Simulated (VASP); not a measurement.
**LiB4O2: single point with PBE**

LiB4O2:

```
Li B O
1.0
    -2.01768    2.01768    5.51924
     2.01768   -2.01768    5.51924
     2.01768    2.01768   -5.51924
Li B O
1 4 2
Direct
  0.00000 0.00000 0.00000
  0.50000 0.00000 0.50000
  0.00000 0.50000 0.50000
  0.17655 0.17655 0.00000
  0.82345 0.82345 0.00000
  0.28752 0.28752 0.00000
  0.71248 0.71248 0.00000
```

- Program: VASP 6.6.1
- Task: single point
- Functional: PBE
- Potentials or basis: VASP PAW PBE potentials, release 64 (Li_sv, B, O)
- Cutoff: 520 eV
- k mesh: 14 × 14 × 14
- Occupations: gaussian, width 0.1 eV
- Spin: no spin polarisation

* Largest force: 0.088 eV/Å
* Band gap on the k mesh: zero (an odd number of electrons rules out a gap without spin polarisation)

Forces on the atoms (eV/Å):
```
Li   0.000  0.000  0.000
B    0.000  0.000  0.000
B    0.000  0.000  0.000
B    0.000  0.000 -0.067
B    0.000  0.000  0.067
O    0.000  0.000  0.088
O    0.000  0.000 -0.088
```

Levels at points of the mesh, in eV from the Fermi level:
| k point | band 12 | band 13 | band 14 | band 15 | band 16 | band 17 |
| --- | --- | --- | --- | --- | --- | --- |
| (0.00, 0.00, 0.00) | -2.21 | -1.63 | -1.63 | -0.21 | 2.42 | 3.61 |
| (0.50, 0.00, 0.00) | -2.25 | -0.46 | -0.24 | 0.81 | 1.69 | 2.43 |
| (0.50, 0.50, 0.00) | -1.94 | -1.94 | -1.11 | 0.04 | 1.42 | 2.51 |
| (0.50, 0.50, 0.50) | -2.18 | -1.15 | -1.15 | 0.16 | 2.62 | 3.79 |

Run time: 6.8 min on 1 thread of Intel(R) Xeon(R) 6975P-C (Granite Rapids) (shared host), peak memory 0.61 GiB.

Caveat: an odd number of electrons without spin polarisation forces a metal; a magnetic or distorted state may lie lower.
